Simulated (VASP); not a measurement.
# Mg (a cell with a defect) in VASP: notebook

Runs on Mg (a cell with a defect). Level: PBE. Tasks: single point.

Everything below comes from runs of VASP 6.6.1. Logs are shortened: lines on timing, memory, paths and dates and some standing lists are left out, and cuts for length are marked.

## (1) The cell of the first run

The cell holds a defect, 19 atoms: a = 8.460 Å, b = 8.460 Å, c = 8.460 Å, α = 106.60°, β = 106.60°, γ = 115.38°.

## (2) Single point, PBE (atoms taken out, then relaxed in part)

The input, INCAR:

```
ALGO = Normal ; EDIFF = 1E-6
ENCUT = 520 ; GGA = PE
GGA_COMPAT = False ; ISIF = 2
ISMEAR = 0 ; LASPH = True
LCHARG = True ; LELF = True
LREAL = False ; LVHAR = True
LWAVE = False ; NBANDS = 34
NELM = 120 ; PREC = Accurate
SIGMA = 0.1
```

The input, KPOINTS:

```
k-points
0
Gamma
  4 4 4
```

The input, POSCAR:

```
Mg
1.0
    4.5221932693      2.2610966347      6.7832899040
    4.5221932693     -2.2610966347     -6.7832899040
   -4.5221932693      6.7832899040     -2.2610966347
Mg
19
Direct
    0.6477875267      0.9503194488      0.1003100666
    0.2496805512      0.7499906178      0.4974680779
    0.1499906178      0.4525225399      0.1003100666
    0.5985044208      0.8000303925      0.3985348133
    0.4999564558      0.5013919749      0.0013484307
    0.9522124733      0.8496805512      0.2996899334
    0.2000303925      0.6014955792      0.8015259717
    0.1000435442      0.2986080251      0.3986515693
    0.5500000000      0.6500000000      0.7000000000
    0.0014955792     -0.0000303925      0.0014651867
    0.4500093822      0.3474774601      0.2996899334
    0.9013919749      0.7000435442      0.6014355191
    0.8000000000      0.4000000000      0.2000000000
    0.0500000000      0.1500000000      0.7000000000
    0.3999696075      0.1985044208      0.5984740283
    0.8525225399      0.5522124733      0.9025319221
    0.7474774601      0.2477875267      0.4974680779
    0.3503194488      0.0500093822      0.9025319221
    0.6986080251      0.0999564558      0.7985644809
```

Potentials or basis: VASP PAW PBE potentials, release 64 (Mg).

On the command line:

```console
> cat potpaw_PBE.64/Mg/POTCAR > POTCAR
> mpirun -np 1 vasp_std > vasp.out
```

OUTCAR:

```text
EDIFF = 1E-6
   ENCUT = 520
   GGA = PE
   ISIF = 2
   ISMEAR = 0
   LASPH = True
   LREAL = False
   NELM = 120
   PREC = Accurate

 ion  position               nearest neighbor table
   1  0.648  0.950  0.100-  17 3.17  18 3.17   7 3.18   4 3.18  13 3.19   5 3.19   8 3.20   9 3.21
                            19 3.21  10 3.22   6 3.23
   2  0.250  0.750  0.497-   3 3.17   6 3.17   4 3.18  15 3.18  13 3.19  19 3.19  12 3.20   9 3.21
                             8 3.21   7 3.22  18 3.23
   3  0.150  0.453  0.100-   2 3.17  16 3.17   7 3.18   4 3.18  13 3.19   5 3.19   8 3.20  14 3.21
                            19 3.21  10 3.22  11 3.23
   4  0.599  0.800  0.399-   5 3.18   2 3.18  17 3.18   3 3.18   1 3.18  19 3.20  14 3.21   9 3.21
                            11 3.22   6 3.22  12 3.23
   5  0.500  0.501  0.001-   4 3.18   1 3.19   3 3.19   7 3.20   9 3.20  14 3.20  13 3.20   6 3.20
                            11 3.20  16 3.21  18 3.21  15 3.23
   6  0.952  0.850  0.300-   2 3.17  16 3.17  15 3.18  10 3.18  13 3.19   8 3.19   5 3.20  14 3.21
                            12 3.21   4 3.22   1 3.23
   7  0.200  0.601  0.802-  12 3.18   3 3.18   1 3.18  16 3.18  18 3.18   5 3.20   9 3.21  14 3.21
                            17 3.22   2 3.22   8 3.23
   8  0.100  0.299  0.399-  10 3.18   6 3.19  11 3.19  15 3.20   9 3.20  14 3.20  13 3.20   3 3.20
                             1 3.20   2 3.21  17 3.21   7 3.23
   9  0.550  0.650  0.700-   5 3.20   8 3.20  19 3.20  12 3.20  15 3.21  10 3.21   4 3.21   7 3.21
[... 7 lines left out ...]
  13  0.800  0.400  0.200-   1 3.19  17 3.19  18 3.19  11 3.19   3 3.19  16 3.19   6 3.19   2 3.19
                             8 3.20  12 3.20   5 3.20  19 3.20
  14  0.050  0.150  0.700-  19 3.20  12 3.20   5 3.20   8 3.20   4 3.21  10 3.21   7 3.21  15 3.21
                            18 3.21  17 3.21   3 3.21   6 3.21
  15  0.400  0.199  0.598-  19 3.18   6 3.18  11 3.18  17 3.18   2 3.18   8 3.20   9 3.21  14 3.21
                            18 3.22  16 3.22   5 3.23
  16  0.853  0.552  0.903-   3 3.17   6 3.17  10 3.18   7 3.18  13 3.19  12 3.19  19 3.20   9 3.21
                             5 3.21  15 3.22  17 3.23
  17  0.747  0.248  0.497-   1 3.17  11 3.17   4 3.18  15 3.18  13 3.19  19 3.19  12 3.20  14 3.21
                             8 3.21   7 3.22  16 3.23
  18  0.350  0.050  0.903-   1 3.17  11 3.17  10 3.18   7 3.18  13 3.19  12 3.19  19 3.20  14 3.21
                             5 3.21  15 3.22   2 3.23
  19  0.699  0.100  0.799-  15 3.18   2 3.19  17 3.19   4 3.20  14 3.20   9 3.20  13 3.20  16 3.20
                            18 3.20   1 3.21   3 3.21  10 3.23

  LATTYP: Found a body centered tetragonal cell.
 ALAT       =    10.1119315576
 C/A-ratio  =     0.8944271910

  Lattice vectors:

 A1 = (   4.5221932693,   2.2610966347,   6.7832899040)
 A2 = (   4.5221932693,  -2.2610966347,  -6.7832899040)
 A3 = (  -4.5221932693,   6.7832899040,  -2.2610966347)

Analysis of symmetry for initial positions (statically):
=====================================================================
 Subroutine PRICEL returns:
 Original cell was already a primitive cell.

 Routine SETGRP: Setting up the symmetry group for a
 body centered tetragonal supercell.

 Subroutine GETGRP returns: Found  8 space group operations
 (whereof  2 operations were pure point group operations)
 out of a pool of 16 trial point group operations.

The static configuration has the point symmetry C_1h.
 The point group associated with its full space group is C_4h.

Analysis of symmetry for dynamics (positions and initial velocities):
=====================================================================
 Subroutine PRICEL returns:
 Original cell was already a primitive cell.

 Routine SETGRP: Setting up the symmetry group for a
 body centered tetragonal supercell.

 Subroutine GETGRP returns: Found  8 space group operations
 (whereof  2 operations were pure point group operations)
 out of a pool of 16 trial point group operations.

The dynamic configuration has the point symmetry C_1h.
 The point group associated with its full space group is C_4h.

 Subroutine INISYM returns: Found  8 space group operations
 (whereof  2 operations are pure point group operations),
 and found     1 'primitive' translations

----------------------------------------------------------------------------------------

                                     Primitive cell

  volume of cell :     462.3995

  direct lattice vectors                    reciprocal lattice vectors
     4.522193269  2.261096635  6.783289904     0.110565818  0.088452655  0.044226327
     4.522193269 -2.261096635 -6.783289904     0.110565818  0.044226327 -0.088452655
    -4.522193269  6.783289904 -2.261096635     0.000000000  0.132678982 -0.044226327

[... 63 lines left out ...]

  Shift w.r.t. Gamma in fractional coordinates (k-lattice)
     0.000000000  0.000000000  0.000000000

 Subroutine IBZKPT returns following result:
 ===========================================

 Found     14 irreducible k-points:

 Following reciprocal coordinates:
            Coordinates               Weight
  0.000000  0.000000  0.000000      1.000000
  0.250000  0.000000  0.000000      8.000000
  0.500000  0.000000  0.000000      4.000000
  0.250000  0.250000 -0.000000      8.000000
  0.500000  0.250000 -0.000000      8.000000
 -0.250000  0.500000 -0.000000      8.000000
 -0.250000  0.250000 -0.000000      4.000000
  0.500000  0.500000 -0.000000      2.000000
  0.250000  0.250000  0.250000      2.000000
 -0.250000  0.250000  0.250000      4.000000
  0.500000  0.500000  0.250000      4.000000
 -0.250000  0.500000  0.250000      8.000000
 -0.250000 -0.250000  0.250000      2.000000
  0.500000  0.500000  0.500000      1.000000
   k-points           NKPTS =     14   k-points in BZ     NKDIM =     14   number of bands    NBANDS=     34
   number of dos      NEDOS =    301   number of ions     NIONS =     19
   total plane-waves  NPLWV = 262144
   dimension x,y,z NGX =    64 NGY =   64 NGZ =   64
   dimension x,y,z NGXF=   128 NGYF=  128 NGZF=  128
   ions per type =              19
   NGX,Y,Z   is equivalent  to a cutoff of  12.58, 12.58, 12.58 a.u.
   NGXF,Y,Z  is equivalent  to a cutoff of  25.15, 25.15, 25.15 a.u.
 SYSTEM =  unknown system
   PREC   = accura    normal or accurate (medium, high low for compatibility)
   ISTART =      0    job   : 0-new  1-cont  2-samecut
   ICHARG =      2    charge: 1-file 2-atom 10-const
   ISPIN  =      1    spin polarized calculation?
   LNONCOLLINEAR =      F non collinear calculations
   LSORBIT =      F    spin-orbit coupling
   LASPH  =      T    aspherical Exc in radial PAW
   ENCUT  =  520.0 eV  38.22 Ry    6.18 a.u.  15.73 15.73 15.73*2*pi/ulx,y,z
   NELM   =    120;   NELMIN=  2; NELMDL= -5     # of ELM steps
   EDIFF  = 0.1E-05   stopping-criterion for ELM
   LREAL  =      F    real-space projection
   EDIFFG = 0.1E-04   stopping-criterion for IOM
   NSW    =      0    number of steps for IOM
   IBRION =     -1    ionic relax: 0-MD 1-quasi-New 2-CG
   NFREE  =      0    steps in history (QN), initial steepest desc. (CG)
   ISIF   =      2    stress and relaxation
   ISYM   =      2    0-nonsym 1-usesym 2-fastsym
   POTIM  = 0.5000    time-step for ionic-motion
   TEBEG  =    0.0;   TEEND  =   0.0 temperature during run
   PSTRESS=    0.0 pullay stress
   NELECT =      38.0000    total number of electrons
   NUPDOWN=      -1.0000    fix difference up-down
   EMIN   =  10.00;   EMAX   =-10.00  energy-range for DOS
   EFERMI =   0.00;   METHOD = LEGACY
   ISMEAR =     0;   SIGMA  =   0.10  broadening in eV -4-tet -1-fermi 0-gaus
   EFERMI_NEDOS =   21; number of points for ismear=-14 and -15
   IALGO  =     38    algorithm
   IMIX   =      4    mixing-type and parameters
     AMIX     =   0.40;   BMIX     =  1.00
     AMIX_MAG =   1.60;   BMIX_MAG =  1.00
  volume/ion in A,a.u.               =      24.34       164.23
  Fermi-wavevector in a.u.,A,eV,Ry     =   0.711755  1.345021  6.892637  0.506595
  Thomas-Fermi vector in A             =   1.798950
   LORBIT       =      0    0 simple, 1 ext, 2 COOP (PROOUT), +10 PAW based schemes
   GGA     = PE    functional components
   LHFCALC =     F    Hartree Fock is set to
   AEXX    =    0.0000 exact exchange contribution
   IVDW    =     0    specifies the selected vdW correction
   LEPSILON=     F    determine dielectric tensor
   LRPA    =     F    only Hartree local field effects (RPA)
 non-spin polarized calculation
 Gauss-broadening in eV      SIGMA  =   0.10
  energy-cutoff  :      520.00
  volume of cell :      462.40
 maximum number of plane-waves:     12495
 NGX is ok and might be reduce to    64

 number of electron      38.0000000 magnetization

 Free energy of the ion-electron system (eV)
  ---------------------------------------------------
  ext. energy  EPLUGINS =         0.00000000
  ---------------------------------------------------
  free energy    TOTEN  =       -27.45097350 eV

  energy without entropy =      -27.39451784  energy(sigma->0) =      -27.42274567

 E-fermi :   2.3034     XC(G=0):  -8.2795

 val. band max:        2.2805703566   @ k =  -0.2500   0.5000  -0.0000
 cond. band min:       2.3180494958   @ k =   0.2500   0.2500   0.2500
 fundamental gap:      0.0374791392
 Fermi energy:         2.3034100223

 k-point     1 :       0.0000    0.0000    0.0000
  band No.  band energies     occupation
      1      -4.4316      2.00000
      2      -1.6426      2.00000
      3      -1.5725      2.00000
      4      -1.5725      2.00000
      5      -1.5578      2.00000
      6      -1.3128      2.00000
[... 465 lines left out ...]
     30       3.5089      0.00000
     31       3.5305      0.00000
 [bands above 31 left out]

------------------------ aborting loop because EDIFF is reached ----------------------------------------

  FORCE on cell =-STRESS in cart. coord.  units (eV):
  Direction    XX          YY          ZZ          XY          YZ          ZX
  --------------------------------------------------------------------------------------
  -------------------------------------------------------------------------------------
  Total       -2.0446475     -1.4455394     -1.4455394     -0.0000000      0.0000000      0.0000000
  in kB       -7.0845403     -5.0086784     -5.0086784     -0.0000000      0.0000000      0.0000000
  external PRESSURE =      -5.7006324 kB  Pullay stress =       0.0000000 kB

 VOLUME and BASIS-vectors are now :
 -----------------------------------------------------------------------------
  energy-cutoff  :      520.00
  volume of cell :      462.40
      direct lattice vectors                 reciprocal lattice vectors
     4.522193269  2.261096635  6.783289904     0.110565818  0.088452655  0.044226327
     4.522193269 -2.261096635 -6.783289904     0.110565818  0.044226327 -0.088452655
    -4.522193269  6.783289904 -2.261096635     0.000000000  0.132678982 -0.044226327

 POSITION                                       TOTAL-FORCE (eV/Angst)
 -----------------------------------------------------------------------------------
      6.77333     -0.00362     -2.27897        -0.005689     -0.001474     -0.010042
      2.27106      2.24322     -4.51857         0.005689     -0.010042      0.001474
      2.27106     -0.00362     -2.27897         0.005689     -0.001474     -0.010042
      4.52219      2.24771     -2.26813        -0.000000     -0.004095     -0.005754
      4.52219      0.00590     -0.01279         0.000000      0.000588     -0.006887
      6.79325      2.26472      0.01788         0.005689      0.001474      0.010042
[... 11 lines left out ...]
     -2.27106      6.80117     -0.00362        -0.005689      0.010042     -0.001474
     -0.00000      6.77050      2.25520        -0.000000     -0.006887     -0.000588
 -----------------------------------------------------------------------------------
    total drift:                               -0.000000      0.000001     -0.000000

  FREE ENERGIE OF THE ION-ELECTRON SYSTEM (eV)
  ---------------------------------------------------
  free  energy   TOTEN  =       -27.4509735041 eV

  energy  without entropy=      -27.3945178413  energy(sigma->0) =      -27.42274567
```

Wall time 6.2 min (1 thread of Oxide Virtual Turin-like, shared host); peak memory 0.59 GiB.

What came out:

| Property | Result |
| --- | --- |
| Free energy | -27.4510 eV |
| Pressure | -0.6 GPa |
| Largest force | 0.012 eV/Å |
| Band gap on the k mesh | zero (bands 19 and 20 overlap by 1.31 eV) |

Forces in eV/Å, atoms in the order of the input:
```
Mg  -0.006 -0.001 -0.010
Mg   0.006 -0.010  0.001
Mg   0.006 -0.001 -0.010
Mg   0.000 -0.004 -0.006
Mg   0.000  0.001 -0.007
Mg   0.006  0.001  0.010
Mg   0.000  0.006 -0.004
Mg   0.000 -0.001  0.007
Mg   0.000  0.000  0.000
Mg   0.000  0.004  0.006
Mg  -0.006  0.001  0.010
Mg   0.000  0.007  0.001
Mg   0.000  0.000  0.000
Mg   0.000  0.000  0.000
Mg   0.000 -0.006  0.004
Mg   0.006  0.010 -0.001
Mg  -0.006 -0.010  0.001
Mg  -0.006  0.010 -0.001
Mg   0.000 -0.007 -0.001
```

Stress tensor (GPa, compression positive):
```
-0.71  0.00  0.00
 0.00 -0.50  0.00
 0.00  0.00 -0.50
```

Caveat: the cell differs from its parent crystal (atoms taken out, then relaxed in part).

## (3) Single point, PBE

The input, INCAR:

```
PREC = Accurate
ENCUT = 520
EDIFF = 1E-6
ISMEAR = 0
SIGMA = 0.1
LREAL = False
LASPH = True
NELM = 120
ALGO = Normal
ISIF = 2
LWAVE = False
LCHARG = True
GGA = PE
LELF = True
LVHAR = True
NBANDS = 34
GGA_COMPAT = False
```

The input, KPOINTS:

```
Automatic mesh
0
Gamma
  4 4 4
```

The input, POSCAR:

```
Mg
1.0
    4.5221932693      2.2610966347      6.7832899040
    4.5221932693     -2.2610966347     -6.7832899040
   -4.5221932693      6.7832899040     -2.2610966347
Mg
19
Direct
    0.6477875061      0.9503193791      0.1003099985
    0.2496805052      0.7499906125      0.4974681235
    0.1499905598      0.4525224328      0.1003099985
    0.5985043404      0.8000303580      0.3985347580
    0.4999564515      0.5013919054      0.0013484165
    0.9522124871      0.8496805579      0.2996898892
    0.2000303716      0.6014955217      0.8015258933
    0.1000435791      0.2986080248      0.3986516039
    0.5500000004      0.6500000608      0.6999999804
    0.0014955575     -0.0000303835      0.0014651740
    0.4500093824      0.3474774532      0.2996898892
    0.9013919701      0.7000435212      0.6014355509
    0.8000000187      0.3999999541      0.2000000323
    0.0499999196      0.1499999800      0.6999999804
    0.3999695927      0.1985044306      0.5984740233
    0.8525224975      0.5522124667      0.9025319700
    0.7474774294      0.2477875520      0.4974680351
    0.3503195033      0.0500094725      0.9025319700
    0.6986080010      0.0999564090      0.7985644100
```

Potentials or basis: VASP PAW PBE potentials, release 64 (Mg).

On the command line:

```console
> cat potpaw_PBE.64/Mg/POTCAR > POTCAR
> mpirun -np 1 vasp_std > vasp.out
```

Wall time 6.3 min (1 thread of Oxide Virtual Turin-like, shared host); peak memory 0.59 GiB.

Results (log left out):

- Free energy: -27.4510 eV
- Pressure: -0.6 GPa
- Largest force: 0.012 eV/Å
- Band gap on the k mesh: zero (bands 19 and 20 overlap by 1.31 eV)

Forces in eV/Å, atoms in the order of the input:
```
Mg  -0.006 -0.001 -0.010
Mg   0.006 -0.010  0.001
Mg   0.006 -0.001 -0.010
Mg   0.000 -0.004 -0.006
Mg   0.000  0.001 -0.007
Mg   0.006  0.001  0.010
Mg   0.000  0.006 -0.004
Mg   0.000 -0.001  0.007
Mg   0.000  0.000  0.000
Mg   0.000  0.004  0.006
Mg  -0.006  0.001  0.010
Mg   0.000  0.007  0.001
Mg   0.000  0.000  0.000
Mg   0.000  0.000  0.000
Mg   0.000 -0.006  0.004
Mg   0.006  0.010 -0.001
Mg  -0.006 -0.010  0.001
Mg  -0.006  0.010 -0.001
Mg   0.000 -0.007 -0.001
```

Stress tensor (GPa, compression positive):
```
-0.71  0.00  0.00
 0.00 -0.50  0.00
 0.00  0.00 -0.50
```

Levels at points of the mesh, in eV from the Fermi level:
```tsv
k point	band 17	band 18	band 19	band 20	band 21	band 22
(0.00, 0.00, 0.00)	-0.80	-0.03	0.99	1.52	1.52	1.64
(0.50, 0.00, 0.00)	-0.84	-0.72	-0.33	-0.31	0.08	0.08
(0.50, 0.50, 0.00)	-1.19	-0.81	-0.20	-0.14	0.50	0.80
(0.50, 0.50, 0.50)	0.27	0.27	0.34	0.34	0.62	0.68
```

## (4) Single point, PBE

The input, INCAR:

```
PREC = Accurate
ENCUT = 520
EDIFF = 1E-6
ISMEAR = 0
SIGMA = 0.1
LREAL = F
LASPH = T
NELM = 120
ALGO = Normal
ISIF = 2
LWAVE = F
LCHARG = F
GGA = PE
NBANDS = 34
GGA_COMPAT = F
```

The input, KPOINTS:

```
regular mesh
0
Gamma
  4 4 4
```

The input, POSCAR:

```
Mg
1.0
    4.5221932693      2.2610966347      6.7832899040
    4.5221932693     -2.2610966347     -6.7832899040
   -4.5221932693      6.7832899040     -2.2610966347
Mg
19
Direct
    0.6500436458      0.9486080635      0.0986516881
    0.2486081052      0.7499563813      0.4985644057
    0.1485047763      0.4500305004      0.0985351960
    0.5999999864      0.8000000187      0.4000000646
    0.5022121932      0.4996805013     -0.0003099381
    0.9499696152      0.8485047789      0.2984743729
    0.1977878756      0.6003195437      0.8003098905
    0.1000000162      0.3000000485      0.4000000646
    0.5514952483      0.6499696331      0.7014648006
    0.0000096413     -0.0025220505     -0.0003099381
    0.4513919637      0.3500436637      0.3014355466
    0.9003195258      0.7000095997      0.6025316561
    0.7996805498      0.3999904233      0.1974683404
    0.0499563125      0.1513918710      0.7013482642
    0.4025220267      0.2022121005      0.6025316561
    1.2974779605      0.8977878782      1.1974683693
    0.7500304604      0.2514952441      0.5015256237
    0.3499999681      0.0499999638      0.9000000127
    0.6999903833      0.1025220225      0.8003099347
```

On the command line:

```console
> cat potpaw_PBE.64/Mg/POTCAR > POTCAR
> mpirun -np 1 vasp_std > vasp.out
```

Wall time 5.8 min (1 thread of Oxide Virtual Turin-like, shared host); peak memory 0.58 GiB.

Results (log left out):

* Free energy: -27.4510 eV
* Pressure: -0.6 GPa
* Largest force: 0.012 eV/Å
* Band gap on the k mesh: zero (bands 19 and 20 overlap by 1.31 eV)

Forces in eV/Å, atoms in the order of the input:
```
Mg   0.000 -0.001  0.007
Mg   0.000 -0.007 -0.001
Mg   0.000 -0.004 -0.006
Mg   0.000  0.000  0.000
Mg   0.006  0.001  0.010
Mg   0.000 -0.006  0.004
Mg  -0.006 -0.001 -0.010
Mg   0.000  0.000  0.000
Mg   0.000  0.004  0.006
Mg  -0.006  0.001  0.010
Mg   0.000  0.007  0.001
Mg  -0.006  0.010 -0.001
Mg   0.006 -0.010  0.001
Mg   0.000  0.001 -0.007
Mg   0.006  0.010 -0.001
Mg  -0.006 -0.010  0.001
Mg   0.000  0.006 -0.004
Mg   0.000  0.000  0.000
Mg   0.006 -0.001 -0.010
```

Stress tensor (GPa, compression positive):
```
-0.71  0.00  0.00
 0.00 -0.50  0.00
 0.00  0.00 -0.50
```

Levels at points of the mesh, in eV from the Fermi level:
```
           k point  band 16  band 17  band 18  band 19  band 20  band 21  band 22  band 23
(0.00, 0.00, 0.00)    -0.95    -0.80    -0.03     0.99     1.52     1.52     1.64     1.64
(0.50, 0.00, 0.00)    -0.98    -0.84    -0.72    -0.33    -0.31     0.08     0.08     0.61
(0.50, 0.50, 0.00)    -1.22    -1.19    -0.81    -0.20    -0.14     0.50     0.80     1.32
(0.50, 0.50, 0.50)    -0.11     0.27     0.27     0.34     0.34     0.62     0.68     0.71
```

The gap in the log of VASP goes by the Fermi energy; the results here count the filled bands.